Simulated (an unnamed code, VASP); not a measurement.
**One calculation of BeH2, two programs**

```
CELL_PARAMETERS angstrom
0.00000 2.03645 2.03645
2.03645 0.00000 2.03645
2.03645 2.03645 0.00000
ATOMIC_POSITIONS crystal
Be 0.00000 0.00000 0.00000
H 0.25000 0.25000 0.25000
H 0.75000 0.75000 0.75000
```

Alike in both runs: task single point; functional r2SCAN; k mesh 8 × 8 × 8; occupations fermi-dirac, width 0.1019 eV; no spin polarisation.

|  | VASP | unnamed code |
| --- | --- | --- |
| version | VASP 6.6.1 | unnamed code |
| potentials or method | VASP PAW PBE potentials, release 64 (Be, H), cutoff 660 eV | PAW plane waves |
| valence electrons in the cell | 4 | 4 |

The unnamed code gave:

- gap on the k mesh at the Fermi level (eV): none
- pressure (GPa): -7.6

Problem. Which values does VASP return?

Solution. gap on the k mesh at the Fermi level (eV): none; pressure (GPa): -7.7.

VASP's potentials were made for PBE, not for r2SCAN. A gap of «none» marks a metal or a gap that the smearing closes.

Run times:

- unnamed code: 0.96 s of wall time on 1 thread of an Arm Neoverse V2, started by `dft run input.yaml --threads 1 --pin off --max-ram 2560MiB --backend cpu --events-out ev --progress --plain --runs-dir out`.

Each time is that of a single run on a shared host, so it is rough. A time includes anything else that the run computed. The unnamed code was a development build.
